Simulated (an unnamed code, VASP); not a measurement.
## TlAgS2 in VASP and in the unnamed code

INCAR

```
PREC = Accurate
ENCUT = 500
EDIFF = 1E-6
ISMEAR = -1
SIGMA = 0.02
LREAL = F
LASPH = T
NELM = 120
ALGO = Normal
ISIF = 2
LWAVE = F
LCHARG = F
NBANDS = 26
GGA_COMPAT = F
```

File KPOINTS:

```
Automatic mesh
0
Gamma
  4 4 4
```

The input POSCAR:

```
TlAgS2
1.0
    4.1384416178      0.0000000000      0.0000000000
    0.0000000000      4.1384416178      0.0000000000
    0.0000000000      0.0000000000      6.0023381934
Ag S Tl
1 2 1
Direct
    0.0000000000      0.0000000000      0.0000000000
    0.0000000000      0.5000000000      0.2445828520
    0.5000000000      0.0000000000      0.7554171480
    0.5000000000      0.5000000000      0.5000000000
```

Input for the unnamed code:

```yaml
crystal:
  lattice:
    - [4.1384416178, 0.0, 0.0]
    - [0.0, 4.1384416178, 0.0]
    - [0.0, 0.0, 6.0023381934]
  atoms:
    - { symbol: Ag, position: [0.0, 0.0, 0.0] }
    - { symbol: S, position: [0.0, 0.5, 0.244582852] }
    - { symbol: Tl, position: [0.5, 0.5, 0.5] }
    - { symbol: S, position: [0.5, 0.0, 0.755417148] }
kpoints:
  mp_grid: { grid: [4, 4, 4] }
hamiltonian:
  xc: lda
scf:
  occupations: { method: fermi_dirac, width: 0.02 }
  n_extra_bands: 5
output:
  forces: true
  stress: true
  eigenvalues: true
```

Alike in both runs: task single point; functional LDA; k mesh 4 × 4 × 4; occupations fermi-dirac, width 0.02 eV; no spin polarisation.

```csv
,VASP,unnamed code
version,VASP 6.6.1,unnamed code
potentials or method,"VASP PAW LDA potentials, release 64 (Ag, S, Tl_d)",plane waves
plane-wave cutoff (eV),500,420
valence electrons in the cell,36,44
```

|  | VASP | unnamed code | unnamed code less VASP |
| --- | --- | --- | --- |
| pressure (GPa) | -3.4 | -3.4 | -0.01 |
| rms of the force components (eV/Å) | 0.104 | 0.110 | +0.0062 |

LDA's correlation is that of Perdew and Zunger in VASP and of Perdew and Wang (1992) in the unnamed code. VASP's potentials hold 36 valence electrons a cell and the unnamed code's 44, so a difference there can come from the potentials and not from the codes.

The k mesh is coarse, so the values compare programs but aren't converged. Neither program's run includes spin-orbit coupling.

Time and hardware:

- unnamed code: 1.4 s of wall time on 4 threads of an Arm Neoverse V1, started by `dft run input.yaml --threads 4 --pin off --max-ram 3686MiB --backend cpu --events-out ev --progress --plain --runs-dir out`.

Each time is that of a single run on a host shared with other jobs, which can slow it. A time includes anything else that the run computed. The unnamed code was a development build. These times show the scale of the cost.
